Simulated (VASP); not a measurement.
# Cu (Fm-3m) in VASP: relaxation of cell and atoms with PBE

Aim: the relaxation of cell and atoms of Cu with PBE.

Everything below comes from runs of VASP 6.6.1. Logs are shortened: lines on timing, memory, paths and dates and some standing lists are left out, and cuts for length are marked.

## Step 1: The cell of the first run

The structure is cubic, space group Fm-3m (No. 225). Conventional cell: a = 3.615 Å, b = 3.615 Å, c = 3.615 Å, α = 90.00°, β = 90.00°, γ = 90.00°. Cu (site symmetry m-3m) has 12 Cu at 2.56 Å within 3.4 Å.

## Step 2: Relaxation of cell and atoms, PBE, target pressure 21.1 GPa, at which the enthalpy is minimised

Input file INCAR:

```
  PREC = Accurate
  ENCUT = 600
  EDIFF = 1E-7
  ISMEAR = 1
  SIGMA = 0.2
  LREAL = F
  LASPH = T
  NELM = 120
  ALGO = Normal
  ISIF = 3
  LWAVE = F
  LCHARG = F
  GGA = PE
  IBRION = 2
  NSW = 100
  EDIFFG = -0.002
  PSTRESS = 211.0
  GGA_COMPAT = F
  NELMIN = 4
```

Input file KPOINTS:

```
regular mesh
0
Gamma
  20 20 20
```

Input file POSCAR:

```
Cu
1.0
    0.0000000000      1.8075000000      1.8075000000
    1.8075000000      0.0000000000      1.8075000000
    1.8075000000      1.8075000000      0.0000000000
Cu
1
Direct
    0.0000000000      0.0000000000      0.0000000000
```

Potentials or basis: VASP PAW PBE potentials, release 64 (Cu).

Command:

```bash
cat potpaw_PBE.64/Cu/POTCAR > POTCAR
mpirun -np 1 vasp_std > vasp.out
```

OUTCAR:

```text
PREC = Accurate
   ENCUT = 600
   EDIFF = 1E-7
   ISMEAR = 1
   LREAL = F
   LASPH = T
   NELM = 120
   ISIF = 3
   GGA = PE
   IBRION = 2
   NSW = 100
   EDIFFG = -0.002
   PSTRESS = 211.0
   NELMIN = 4

 ion  position               nearest neighbor table
   1  0.000  0.000  0.000-

  LATTYP: Found a face centered cubic cell.
 ALAT       =     3.6150000000

  Lattice vectors:

 A1 = (   0.0000000000,   1.8075000000,   1.8075000000)
 A2 = (   1.8075000000,   0.0000000000,   1.8075000000)
 A3 = (   1.8075000000,   1.8075000000,   0.0000000000)

Analysis of symmetry for initial positions (statically):
=====================================================================
 Subroutine PRICEL returns:
 Original cell was already a primitive cell.

 Routine SETGRP: Setting up the symmetry group for a
 face centered cubic supercell.

 Subroutine GETGRP returns: Found 48 space group operations
 (whereof 48 operations were pure point group operations)
 out of a pool of 48 trial point group operations.

The static configuration has the point symmetry O_h .

Analysis of symmetry for dynamics (positions and initial velocities):
=====================================================================
 Subroutine PRICEL returns:
 Original cell was already a primitive cell.

 Routine SETGRP: Setting up the symmetry group for a
 face centered cubic supercell.

 Subroutine GETGRP returns: Found 48 space group operations
 (whereof 48 operations were pure point group operations)
 out of a pool of 48 trial point group operations.

The dynamic configuration has the point symmetry O_h .

 Subroutine INISYM returns: Found 48 space group operations
 (whereof 48 operations are pure point group operations),
 and found     1 'primitive' translations

----------------------------------------------------------------------------------------

                                     Primitive cell

  volume of cell :      11.8104

  direct lattice vectors                    reciprocal lattice vectors
     0.000000000  1.807500000  1.807500000    -0.276625173  0.276625173  0.276625173
     1.807500000  0.000000000  1.807500000     0.276625173 -0.276625173  0.276625173
     1.807500000  1.807500000  0.000000000     0.276625173  0.276625173 -0.276625173

  length of vectors
     2.556191014  2.556191014  2.556191014     0.479128854  0.479128854  0.479128854

  position of ions in fractional coordinates (direct lattice)
     0.000000000  0.000000000  0.000000000

  ion indices of the primitive-cell ions
   primitive index   ion index
                 1           1

----------------------------------------------------------------------------------------

 KPOINTS: regular mesh

Automatic generation of k-mesh.
 Grid dimensions read from file:
 generate k-points for:   20   20   20

 Generating k-lattice:

  Cartesian coordinates                     Fractional coordinates (reciprocal lattice)
    -0.013831259  0.013831259  0.013831259     0.050000000  0.000000000  0.000000000
     0.013831259 -0.013831259  0.013831259     0.000000000  0.050000000  0.000000000
     0.013831259  0.013831259 -0.013831259     0.000000000  0.000000000  0.050000000

  Length of vectors
     0.023956443  0.023956443  0.023956443

  Shift w.r.t. Gamma in fractional coordinates (k-lattice)
     0.000000000  0.000000000  0.000000000

 Subroutine IBZKPT returns following result:
 ===========================================

 Found    256 irreducible k-points:

 Following reciprocal coordinates:
            Coordinates               Weight
  0.000000  0.000000  0.000000      1.000000
  0.050000  0.000000  0.000000      8.000000
  0.100000  0.000000  0.000000      8.000000
  0.150000  0.000000  0.000000      8.000000
  0.200000  0.000000  0.000000      8.000000
  0.250000  0.000000  0.000000      8.000000
[... 16 lines left out ...]
 -0.400000  0.050000  0.000000     24.000000
 -0.350000  0.050000  0.000000     24.000000
 [... further k-points ...]
   k-points           NKPTS =    256   k-points in BZ     NKDIM =    256   number of bands    NBANDS=      9
   number of dos      NEDOS =    301   number of ions     NIONS =      1
   total plane-waves  NPLWV =   8000
   dimension x,y,z NGX =    20 NGY =   20 NGZ =   20
   dimension x,y,z NGXF=    40 NGYF=   40 NGZF=   40
   ions per type =               1
   NGX,Y,Z   is equivalent  to a cutoff of  13.01, 13.01, 13.01 a.u.
   NGXF,Y,Z  is equivalent  to a cutoff of  26.01, 26.01, 26.01 a.u.
 SYSTEM =  unknown system
   PREC   = accura    normal or accurate (medium, high low for compatibility)
   ISTART =      0    job   : 0-new  1-cont  2-samecut
   ICHARG =      2    charge: 1-file 2-atom 10-const
   ISPIN  =      1    spin polarized calculation?
   LNONCOLLINEAR =      F non collinear calculations
   LSORBIT =      F    spin-orbit coupling
   LASPH  =      T    aspherical Exc in radial PAW
   ENCUT  =  600.0 eV  44.10 Ry    6.64 a.u.   5.11  5.11  5.11*2*pi/ulx,y,z
   NELM   =    120;   NELMIN=  4; NELMDL= -5     # of ELM steps
   EDIFF  = 0.1E-06   stopping-criterion for ELM
   LREAL  =      F    real-space projection
   EDIFFG = -.2E-02   stopping-criterion for IOM
   NSW    =    100    number of steps for IOM
   IBRION =      2    ionic relax: 0-MD 1-quasi-New 2-CG
   NFREE  =      1    steps in history (QN), initial steepest desc. (CG)
   ISIF   =      3    stress and relaxation
   ISYM   =      2    0-nonsym 1-usesym 2-fastsym
   POTIM  = 0.5000    time-step for ionic-motion
   TEBEG  =    0.0;   TEEND  =   0.0 temperature during run
   PSTRESS=  211.0 pullay stress
   NELECT =      11.0000    total number of electrons
   NUPDOWN=      -1.0000    fix difference up-down
   EMIN   =  10.00;   EMAX   =-10.00  energy-range for DOS
   EFERMI =   0.00;   METHOD = LEGACY
   ISMEAR =     1;   SIGMA  =   0.20  broadening in eV -4-tet -1-fermi 0-gaus
   EFERMI_NEDOS =   21; number of points for ismear=-14 and -15
   IALGO  =     38    algorithm
   IMIX   =      4    mixing-type and parameters
     AMIX     =   0.40;   BMIX     =  1.00
     AMIX_MAG =   1.60;   BMIX_MAG =  1.00
  volume/ion in A,a.u.               =      11.81        79.70
  Fermi-wavevector in a.u.,A,eV,Ry     =   1.598763  3.021224 34.777078  2.556043
  Thomas-Fermi vector in A             =   2.696162
   LORBIT       =      0    0 simple, 1 ext, 2 COOP (PROOUT), +10 PAW based schemes
   GGA     = PE    functional components
   LHFCALC =     F    Hartree Fock is set to
   AEXX    =    0.0000 exact exchange contribution
   IVDW    =     0    specifies the selected vdW correction
   LEPSILON=     F    determine dielectric tensor
   LRPA    =     F    only Hartree local field effects (RPA)
 conjugate gradient relaxation of ions
 non-spin polarized calculation
 Methfessel and Paxton  Order N= 1 SIGMA  =   0.20
  energy-cutoff  :      600.00
  volume of cell :       11.81
 maximum number of plane-waves:       411
   NGX = 11   NGY = 11   NGZ = 11

--------------------------------------- Ionic step        1  -------------------------------------------

 number of electron      11.0000001 magnetization

 Free energy of the ion-electron system (eV)
  ---------------------------------------------------
  ext. energy  EPLUGINS =         0.00000000
  ---------------------------------------------------
  free energy    TOTEN  =        -3.72728403 eV

  energy without entropy =       -3.72738094  energy(sigma->0) =       -3.72731633

------------------------ aborting loop because EDIFF is reached ----------------------------------------

  FORCE on cell =-STRESS in cart. coord.  units (eV):
  Direction    XX          YY          ZZ          XY          YZ          ZX
  --------------------------------------------------------------------------------------
  -------------------------------------------------------------------------------------
  Total        0.1753720      0.1753720      0.1753720     -0.0000000      0.0000000      0.0000000
  in kB       23.7906300     23.7906300     23.7906300     -0.0000000      0.0000000      0.0000000
  external PRESSURE =    -187.2093700 kB  Pullay stress =     211.0000000 kB
[... 22 lines left out ...]
  enthalpy is  TOTEN    =        -2.1719030439 eV   P V=        1.5553809893

--------------------------------------- Ionic step        2  -------------------------------------------

 number of electron      11.0000008 magnetization

 E-fermi :  10.4819     XC(G=0): -13.9722

 val. band max:       10.4721588850   @ k =   0.5000   0.3000   0.1500
 cond. band min:      10.4868213427   @ k =   0.4500   0.3500   0.0000
 fundamental gap:      0.0146624577
 Fermi energy:        10.4819181617

 k-point     1 :       0.0000    0.0000    0.0000
  band No.  band energies     occupation
      1      -0.5953      2.00000
      2       6.7000      2.00000
      3       6.7000      2.00000
      4       6.7000      2.00000
      5       7.8331      2.00000
      6       7.8331      2.00000
      7      34.6571      0.00000
      8      38.9799      0.00000
      9      38.9799      0.00000
[... 347 lines left out ...]
  enthalpy is  TOTEN    =        -2.2426236359 eV   P V=        1.4126273742

--------------------------------------- Ionic step        4  -------------------------------------------

 number of electron      10.9999989 magnetization

 Free energy of the ion-electron system (eV)
  ---------------------------------------------------
  ext. energy  EPLUGINS =         0.00000000
  ---------------------------------------------------
  free energy    TOTEN  =        -3.65246551 eV

  energy without entropy =       -3.65278926  energy(sigma->0) =       -3.65257343

 E-fermi :   8.8543     XC(G=0): -13.3065

 val. band max:        8.8430246620   @ k =  -0.4500   0.1000   0.0000
 cond. band min:       8.8764565611   @ k =   0.5000   0.2500   0.1000
 fundamental gap:      0.0334318991
 Fermi energy:         8.8542739386

 k-point     1 :       0.0000    0.0000    0.0000
  band No.  band energies     occupation
      1      -1.2571      2.00000
      2       5.5231      2.00000
      3       5.5231      2.00000
      4       5.5231      2.00000
      5       6.4808      2.00000
      6       6.4808      2.00000
      7      32.2429      0.00000
      8      35.6686      0.00000
      9      35.6686      0.00000
[... 304 lines left out ...]
  FREE ENERGIE OF THE ION-ELECTRON SYSTEM (eV)
  ---------------------------------------------------
  free  energy   TOTEN  =        -3.6524655130 eV

  energy  without entropy=       -3.6527892617  energy(sigma->0) =       -3.65257343

  enthalpy is  TOTEN    =        -2.2426592410 eV   P V=        1.4098062720

 reached required accuracy - stopping structural energy minimisation
```

Wall time 68 s (1 thread of Intel Xeon 8481C, shared host); peak memory 0.16 GiB.

Results:

| Item | Value |
| --- | --- |
| Free energy | -3.6525 eV |
| Relaxed volume | 10.71 Å³/atom |
| Relaxed cell | a = 2.474 Å, b = 2.474 Å, c = 2.474 Å, α = 60.00°, β = 60.00°, γ = 60.00° |
| Space group after relaxing (to 0.1 Å) | Fm-3m (No. 225) |
| Energy change on relaxing (the run minimises the enthalpy) | +74.8 meV/atom |
| Ionic steps | 4 |
| Pressure after relaxing | 21.1 GPa |
| Band gap on the k mesh | zero (an odd number of electrons rules out a gap without spin polarisation) |

The path:
```tsv
step	energy change (eV)	largest force (eV/Å)	pressure (GPa)	volume (Å³)
1	0.0000	0.0000	2.38	11.81
2	0.3213	0.0000	53.90	9.61
3	0.0720	0.0000	20.55	10.73
4	0.0748	0.0000	21.09	10.71
```

Final structure:
```
Cu
1.0
     0.00000    1.74925    1.74925
     1.74925    0.00000    1.74925
     1.74925    1.74925    0.00000
Cu
1
Direct
  0.00000 0.00000 0.00000
```

Caveat: the cell is relaxed towards a set pressure, so the run minimises the enthalpy, not the energy.

The gap in the log of VASP goes by the Fermi energy; the results here count the filled bands.